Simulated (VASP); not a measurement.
**B3N: single point with PBE**

B3N:

```
B N
1.0
     3.22183    0.00000    0.00000
     0.00000    3.22183    0.00000
     0.00000    0.00000    3.22183
B N
3 1
Direct
  0.50000 0.00000 0.00000
  0.00000 0.50000 0.00000
  0.00000 0.00000 0.50000
  0.00000 0.00000 0.00000
```

* Program: VASP 6.6.1
* Task: single point
* Functional: PBE
* Potentials or basis: VASP PAW PBE potentials, release 64 (B, N)
* Cutoff: 600 eV
* k mesh: 6 × 6 × 6
* Occupations: gaussian, width 0.1 eV
* Spin: no spin polarisation
* Dipole correction: no
* Further INCAR settings: ALGO = Normal; EDIFF = 1e-06; NBANDS = 15

- Pressure: 8.2 GPa
- Band gap on the k mesh: zero (bands 7 and 8 overlap by 0.63 eV)

Levels at points of the mesh, in eV from the Fermi level:
```tsv
k point	band 5	band 6	band 7	band 8	band 9	band 10
(0.00, 0.00, 0.00)	-5.74	-1.86	-1.86	2.74	2.74	2.74
(0.50, 0.00, 0.00)	-3.67	-0.77	-0.36	0.12	0.12	1.10
(0.50, 0.50, 0.00)	-6.26	-1.04	0.59	0.59	0.71	0.71
(0.50, 0.50, 0.50)	-5.41	-5.41	-5.41	4.00	5.39	5.39
```

Run time: 19 s on 1 thread of Intel Xeon 8481C (shared host), peak memory 0.15 GiB.

Caveat: the cell stands under pressure; semilocal functionals underestimate gaps, and a narrow one can read as zero.
